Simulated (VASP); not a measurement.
# Ba (Im-3m) in VASP: a series of runs

The runs below take Ba through single point, relaxation of volume and atoms at fixed shape, with PBEsol.

Everything below comes from runs of VASP 6.6.1. Logs are shortened: lines on timing, memory, paths and dates and some standing lists are left out, and cuts for length are marked.

**1. The cell of the first run**

The structure is cubic, space group Im-3m (No. 229). Conventional cell: a = 4.887 Å, b = 4.887 Å, c = 4.887 Å, α = 90.00°, β = 90.00°, γ = 90.00°. Within 5.6 Å of Ba (site symmetry m-3m) lie 14 Ba at 4.23 to 4.89 Å.

**2. Single point, PBEsol**

INCAR

```
PREC = Accurate
ENCUT = 520
EDIFF = 1E-6
ISMEAR = -1
SIGMA = 0.1
LREAL = False
LASPH = True
NELM = 80
ALGO = Normal
ISIF = 2
LWAVE = False
LCHARG = True
GGA = PS
LELF = True
LVHAR = True
NBANDS = 11
```

KPOINTS

```
regular mesh
0
Gamma
  6 6 6
```

POSCAR

```
Ba
1.0
   -2.4436395255      2.4436395255      2.4436395255
    2.4436395255     -2.4436395255      2.4436395255
    2.4436395255      2.4436395255     -2.4436395255
Ba
1
Direct
    0.0000000000      0.0000000000      0.0000000000
```

Potentials or basis: VASP PAW PBE potentials, release 64 (Ba_sv).

The run is started by

```sh
$ cat potpaw_PBE.64/Ba_sv/POTCAR > POTCAR
$ mpirun -np 1 vasp_std > vasp.out
```

OUTCAR:

```text
PREC = Accurate
   ENCUT = 520
   EDIFF = 1E-6
   ISMEAR = -1
   LREAL = False
   LASPH = True
   NELM = 80
   ISIF = 2
   GGA = PS

 ion  position               nearest neighbor table
   1  0.000  0.000  0.000-

  LATTYP: Found a body centered cubic cell.
 ALAT       =     4.8872790510

  Lattice vectors:

 A1 = (  -2.4436395255,   2.4436395255,   2.4436395255)
 A2 = (   2.4436395255,  -2.4436395255,   2.4436395255)
 A3 = (   2.4436395255,   2.4436395255,  -2.4436395255)

Analysis of symmetry for initial positions (statically):
=====================================================================
 Subroutine PRICEL returns:
 Original cell was already a primitive cell.

 Routine SETGRP: Setting up the symmetry group for a
 body centered cubic supercell.

 Subroutine GETGRP returns: Found 48 space group operations
 (whereof 48 operations were pure point group operations)
 out of a pool of 48 trial point group operations.

The static configuration has the point symmetry O_h .

Analysis of symmetry for dynamics (positions and initial velocities):
=====================================================================
 Subroutine PRICEL returns:
 Original cell was already a primitive cell.

 Routine SETGRP: Setting up the symmetry group for a
 body centered cubic supercell.

 Subroutine GETGRP returns: Found 48 space group operations
 (whereof 48 operations were pure point group operations)
 out of a pool of 48 trial point group operations.

The dynamic configuration has the point symmetry O_h .

 Subroutine INISYM returns: Found 48 space group operations
 (whereof 48 operations are pure point group operations),
 and found     1 'primitive' translations

----------------------------------------------------------------------------------------

                                     Primitive cell

  volume of cell :      58.3675

  direct lattice vectors                    reciprocal lattice vectors
    -2.443639526  2.443639526  2.443639526     0.000000000  0.204612830  0.204612830
     2.443639526 -2.443639526  2.443639526     0.204612830  0.000000000  0.204612830
     2.443639526  2.443639526 -2.443639526     0.204612830  0.204612830  0.000000000

  length of vectors
     4.232507814  4.232507814  4.232507814     0.289366240  0.289366240  0.289366240

  position of ions in fractional coordinates (direct lattice)
     0.000000000  0.000000000  0.000000000

  ion indices of the primitive-cell ions
   primitive index   ion index
                 1           1

----------------------------------------------------------------------------------------

 KPOINTS: regular mesh

Automatic generation of k-mesh.
 Grid dimensions read from file:
 generate k-points for:    6    6    6

 Generating k-lattice:

  Cartesian coordinates                     Fractional coordinates (reciprocal lattice)
     0.000000000  0.034102138  0.034102138     0.166666667  0.000000000  0.000000000
     0.034102138  0.000000000  0.034102138     0.000000000  0.166666667  0.000000000
     0.034102138  0.034102138  0.000000000     0.000000000  0.000000000  0.166666667

  Length of vectors
     0.048227707  0.048227707  0.048227707

  Shift w.r.t. Gamma in fractional coordinates (k-lattice)
     0.000000000  0.000000000  0.000000000

 Subroutine IBZKPT returns following result:
 ===========================================

 Found     16 irreducible k-points:

 Following reciprocal coordinates:
            Coordinates               Weight
  0.000000  0.000000  0.000000      1.000000
  0.166667  0.000000  0.000000     12.000000
  0.333333  0.000000  0.000000     12.000000
  0.500000  0.000000  0.000000      6.000000
  0.166667  0.166667  0.000000     24.000000
  0.333333  0.166667  0.000000     48.000000
[... 8 lines left out ...]
  0.500000  0.500000  0.333333     12.000000
  0.500000  0.500000  0.500000      1.000000
   k-points           NKPTS =     16   k-points in BZ     NKDIM =     16   number of bands    NBANDS=     11
   number of dos      NEDOS =    301   number of ions     NIONS =      1
   total plane-waves  NPLWV =  32768
   dimension x,y,z NGX =    32 NGY =   32 NGZ =   32
   dimension x,y,z NGXF=    64 NGYF=   64 NGZF=   64
   ions per type =               1
   NGX,Y,Z   is equivalent  to a cutoff of  12.57, 12.57, 12.57 a.u.
   NGXF,Y,Z  is equivalent  to a cutoff of  25.14, 25.14, 25.14 a.u.
 SYSTEM =  unknown system
   PREC   = accura    normal or accurate (medium, high low for compatibility)
   ISTART =      0    job   : 0-new  1-cont  2-samecut
   ICHARG =      2    charge: 1-file 2-atom 10-const
   ISPIN  =      1    spin polarized calculation?
   LNONCOLLINEAR =      F non collinear calculations
   LSORBIT =      F    spin-orbit coupling
   LASPH  =      T    aspherical Exc in radial PAW
   ENCUT  =  520.0 eV  38.22 Ry    6.18 a.u.   7.87  7.87  7.87*2*pi/ulx,y,z
   NELM   =     80;   NELMIN=  2; NELMDL= -5     # of ELM steps
   EDIFF  = 0.1E-05   stopping-criterion for ELM
   LREAL  =      F    real-space projection
   EDIFFG = 0.1E-04   stopping-criterion for IOM
   NSW    =      0    number of steps for IOM
   IBRION =     -1    ionic relax: 0-MD 1-quasi-New 2-CG
   NFREE  =      0    steps in history (QN), initial steepest desc. (CG)
   ISIF   =      2    stress and relaxation
   ISYM   =      2    0-nonsym 1-usesym 2-fastsym
   POTIM  = 0.5000    time-step for ionic-motion
   TEBEG  =    0.0;   TEEND  =   0.0 temperature during run
   PSTRESS=    0.0 pullay stress
   NELECT =      10.0000    total number of electrons
   NUPDOWN=      -1.0000    fix difference up-down
   EMIN   =  10.00;   EMAX   =-10.00  energy-range for DOS
   EFERMI =   0.00;   METHOD = LEGACY
   ISMEAR =    -1;   SIGMA  =   0.10  broadening in eV -4-tet -1-fermi 0-gaus
   EFERMI_NEDOS =   21; number of points for ismear=-14 and -15
   IALGO  =     38    algorithm
   IMIX   =      4    mixing-type and parameters
     AMIX     =   0.40;   BMIX     =  1.00
     AMIX_MAG =   1.60;   BMIX_MAG =  1.00
  volume/ion in A,a.u.               =      58.37       393.88
  Fermi-wavevector in a.u.,A,eV,Ry     =   0.909252  1.718238 11.248475  0.826740
  Thomas-Fermi vector in A             =   2.033275
   LORBIT       =      0    0 simple, 1 ext, 2 COOP (PROOUT), +10 PAW based schemes
   GGA     = PS    functional components
   LHFCALC =     F    Hartree Fock is set to
   AEXX    =    0.0000 exact exchange contribution
   IVDW    =     0    specifies the selected vdW correction
   LEPSILON=     F    determine dielectric tensor
   LRPA    =     F    only Hartree local field effects (RPA)
 non-spin polarized calculation
  energy-cutoff  :      520.00
  volume of cell :       58.37
 maximum number of plane-waves:      1584
   NGX = 15   NGY = 15   NGZ = 15

 number of electron      10.0000001 magnetization

 Free energy of the ion-electron system (eV)
  ---------------------------------------------------
  ext. energy  EPLUGINS =         0.00000000
  ---------------------------------------------------
  free energy    TOTEN  =        -2.16412594 eV

  energy without entropy =       -2.11363392  energy(sigma->0) =       -2.13887993

 E-fermi :   1.8216     XC(G=0):  -7.7586

 val. band max:        1.7648595952   @ k =  -0.3333   0.3333   0.3333
 cond. band min:       1.8693080432   @ k =   0.3333   0.3333   0.0000
 fundamental gap:      0.1044484480
 Fermi energy:         1.8215825865

 k-point     1 :       0.0000    0.0000    0.0000
  band No.  band energies     occupation
      1     -26.9386      2.00000
      2     -11.8200      2.00000
      3     -11.8200      2.00000
      4     -11.8200      2.00000
      5      -1.0102      2.00000
      6       3.6889      0.00000
      7       3.6889      0.00000
      8       3.6889      0.00000
      9       5.2307      0.00000
     10       5.2307      0.00000
     11       8.9537      0.00000

 k-point     2 :       0.1667    0.0000    0.0000
  band No.  band energies     occupation
      1     -26.9235      2.00000
      2     -11.9790      2.00000
      3     -11.8684      2.00000
      4     -11.8213      2.00000
      5      -0.4696      2.00000
      6       3.2888      0.00000
      7       3.3660      0.00000
      8       4.2657      0.00000
      9       4.8568      0.00000
     10       5.2165      0.00000
     11       9.4717      0.00000

 k-point     3 :       0.3333    0.0000    0.0000
  band No.  band energies     occupation
      1     -26.8929      2.00000
      2     -12.2750      2.00000
      3     -11.9626      2.00000
      4     -11.8239      2.00000
      5       0.5644      1.99999
      6       2.6933      0.00033
      7       2.8624      0.00006
      8       5.1694      0.00000
      9       5.4582      0.00000
     10       5.8642      0.00000
     11       8.6954      0.00000

 k-point     4 :       0.5000    0.0000    0.0000
  band No.  band energies     occupation
      1     -26.8775      2.00000
      2     -12.4136      2.00000
      3     -12.0084      2.00000
      4     -11.8253      2.00000
      5       0.8352      1.99990
      6       2.4538      0.00358
      7       3.2984      0.00000
      8       5.2166      0.00000
      9       5.8465      0.00000
     10       7.4550      0.00000
     11       7.6776      0.00000
[... 127 lines left out ...]
 k-point    14 :      -0.3333    0.3333    0.3333
  band No.  band energies     occupation
      1     -26.8564      2.00000
      2     -12.2133      2.00000
      3     -12.1233      2.00000
      4     -12.1233      2.00000
      5       1.5237      1.90320
      6       1.7649      1.27625
      7       4.3504      0.00000
      8       4.3504      0.00000
      9       5.2430      0.00000
     10       5.7231      0.00000
     11      10.3181      0.00000

 k-point    15 :       0.5000    0.5000    0.3333
  band No.  band energies     occupation
      1     -26.8442      2.00000
      2     -12.2756      2.00000
      3     -12.1748      2.00000
      4     -12.1323      2.00000
      5       1.4242      1.96310
      6       1.5368      1.89042
      7       4.4084      0.00000
      8       4.5840      0.00000
      9       6.5881      0.00000
     10       7.0228      0.00000
     11       8.0818      0.00000

 k-point    16 :       0.5000    0.5000    0.5000
  band No.  band energies     occupation
      1     -26.8330      2.00000
      2     -12.2279      2.00000
      3     -12.2279      2.00000
      4     -12.2279      2.00000
      5       1.1418      1.99777
      6       1.1418      1.99777
      7       6.5192      0.00000
      8       6.5192      0.00000
      9       6.5192      0.00000
     10       6.8960      0.00000
     11       6.8960      0.00000

------------------------ aborting loop because EDIFF is reached ----------------------------------------

  FORCE on cell =-STRESS in cart. coord.  units (eV):
  Direction    XX          YY          ZZ          XY          YZ          ZX
  --------------------------------------------------------------------------------------
  -------------------------------------------------------------------------------------
  Total        0.0440760      0.0440760      0.0440760      0.0000000     -0.0000000      0.0000000
  in kB        1.2098765      1.2098765      1.2098765      0.0000000     -0.0000000      0.0000000
  external PRESSURE =       1.2098765 kB  Pullay stress =       0.0000000 kB

 VOLUME and BASIS-vectors are now :
 -----------------------------------------------------------------------------
  energy-cutoff  :      520.00
  volume of cell :       58.37
      direct lattice vectors                 reciprocal lattice vectors
    -2.443639526  2.443639526  2.443639526     0.000000000  0.204612830  0.204612830
     2.443639526 -2.443639526  2.443639526     0.204612830  0.000000000  0.204612830
     2.443639526  2.443639526 -2.443639526     0.204612830  0.204612830  0.000000000

 POSITION                                       TOTAL-FORCE (eV/Angst)
 -----------------------------------------------------------------------------------
      0.00000      0.00000      0.00000        -0.000000      0.000000      0.000000
 -----------------------------------------------------------------------------------
    total drift:                                0.000000      0.000000     -0.000000

  FREE ENERGIE OF THE ION-ELECTRON SYSTEM (eV)
  ---------------------------------------------------
  free  energy   TOTEN  =        -2.1641259439 eV

  energy  without entropy=       -2.1136339151  energy(sigma->0) =       -2.13887993
```

Wall time 7 s (1 thread of Intel Xeon 8481C, shared host); peak memory 0.17 GiB.

What came out:

```
Free energy            : -2.1641 eV
Pressure               : 0.1 GPa
Band gap on the k mesh : zero (bands 5 and 6 overlap by 0.73 eV)
```

Caveat: the PAW data sets were made with another functional, which shifts forces and pressure a little; spin-orbit coupling is left out, which moves the levels of the heavy elements.

(Part 1 of 2 ends here.)

The gap in the log of VASP goes by the Fermi energy; the results here count the filled bands.